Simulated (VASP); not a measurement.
## InGaP2: single point with HSE06

InGaP2:

```
Ga P In
1.0
     3.92024    0.00000    0.00000
     0.00000    3.92024    0.00000
     0.00000    0.00000    5.71260
Ga P In
1 2 1
Direct
  0.00000 0.00000 0.00000
  0.00000 0.50000 0.22819
  0.50000 0.00000 0.77181
  0.50000 0.50000 0.50000
```

This cell differs from its parent crystal: biaxial xy strain -2.1%.

```yaml
Program: VASP 6.6.1
Task: single point
Functional: HSE06
Potentials_or_basis: VASP PAW PBE potentials, release 64 (Ga_d, P, In_d)
Cutoff: 520 eV
k_mesh: 4 × 4 × 4
Occupations: gaussian, width 0.01 eV
Spin: no spin polarisation
Dipole_correction: no
Grid_for_exact_exchange_PRECFOCK: Normal
Further_INCAR_settings: ALGO = Normal; EDIFF = 1e-06; NBANDS = 26
Screening_parameter: 0.2079 1/Å
```

```yaml
Pressure: 3.7 GPa
Largest_force: 0.059 eV/Å
Band_gap_on_the_k_mesh: 2.02 eV, direct
```

Forces in eV/Å, atoms in the order of the input:
```
Ga   0.000  0.000  0.000
P    0.000  0.000  0.059
P    0.000  0.000 -0.059
In   0.000  0.000  0.000
```

Stress tensor (GPa, compression positive):
```
4.34 0.00 0.00
0.00 4.34 0.00
0.00 0.00 2.33
```

Levels at points of the mesh, in eV from the valence-band top:
```csv
k point,band 14,band 15,band 16,band 17,band 18,band 19,band 20,band 21,band 22,band 23
"(0.00, 0.00, 0.00)",-2.90,-2.90,-0.29,0.00,0.00,2.02,2.36,2.93,4.77,4.77
"(0.50, 0.00, 0.00)",-5.43,-3.84,-3.50,-1.64,-0.89,3.44,4.68,5.83,6.04,6.39
"(0.50, 0.50, 0.00)",-6.40,-3.19,-2.96,-2.96,-2.77,2.11,2.11,2.40,2.79,11.35
"(0.00, 0.00, 0.50)",-3.98,-2.18,-2.18,-1.35,-1.35,2.89,2.97,4.13,4.72,7.27
"(0.50, 0.00, 0.50)",-6.84,-1.61,-1.38,-1.35,-0.79,2.05,2.55,5.04,5.63,5.72
"(0.50, 0.50, 0.50)",-6.04,-3.86,-3.73,-3.64,-3.64,5.06,5.06,5.44,5.60,6.45
```

Run time: 51 min on 1 thread of AMD EPYC 9R45 96-Core Processor (Zen 5) (shared host), peak memory 0.33 GiB.

Caveat: the cell differs from its parent crystal (biaxial xy strain -2.1%); the PAW data sets were made with another functional, which shifts forces and pressure a little; spin-orbit coupling is left out, which moves the levels of the heavy elements. A k mesh can miss the band edges.
